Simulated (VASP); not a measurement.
Crystal: AlFe3.

```xyz
4
Lattice="0.0000 2.8871 2.8871 2.8871 0.0000 2.8871 2.8871 2.8871 0.0000" Properties=species:S:1:pos:R:3 pbc="T T T"
Al    0.0000    0.0000    0.0000
Fe    2.8871    2.8871    2.8871
Fe    1.4436    1.4436    1.4436
Fe    4.3307    4.3307    4.3307
```

Base run:

| Item | Value |
| --- | --- |
| Program | VASP 6.6.1 |
| Functional | PBEsol |
| Potentials or basis | VASP PAW PBE potentials, release 64 (Al, Fe) |
| Cutoff | 600 eV |
| k mesh | 6 × 6 × 6 |
| Occupations | fermi-dirac, width 0.1 eV |
| Spin | collinear spin, ferromagnetic start |
| Starting moments | [0.36, 3.96, 4.01, 4.01] μB |
| Fixed moment | 12.6 μB |

Its results: pressure 47.5 GPa; site moments Al +0.19; Fe +3.72, +3.79 (each value once) μB.

Question: The run is repeated on the same cell with these changes: fixed moment from 12.6 μB to 10.1 μB; moments at the start from [0.36, 3.96, 4.01, 4.01] to [0.1, 3.42, 3.47, 3.47]. What comes out?

Answer: Pressure 17.7 GPa; site moments Al +0.05; Fe +3.15, +3.21 (each value once) μB.

Caveats: the cell stands under pressure; the PAW data sets were made with another functional, which shifts forces and pressure a little; the total moment is fixed, so each spin has its own Fermi level and the state may be an excited one.

Of two timed runs behind this (PBEsol single point; inputs of 4 atoms), the shorter took 66 s of wall time and the longer 75 s, on one MPI rank of Intel Xeon 8481C. Launch command: `mpirun -np 1 vasp_std > vasp.out`. The hosts were shared, so the times are rough.
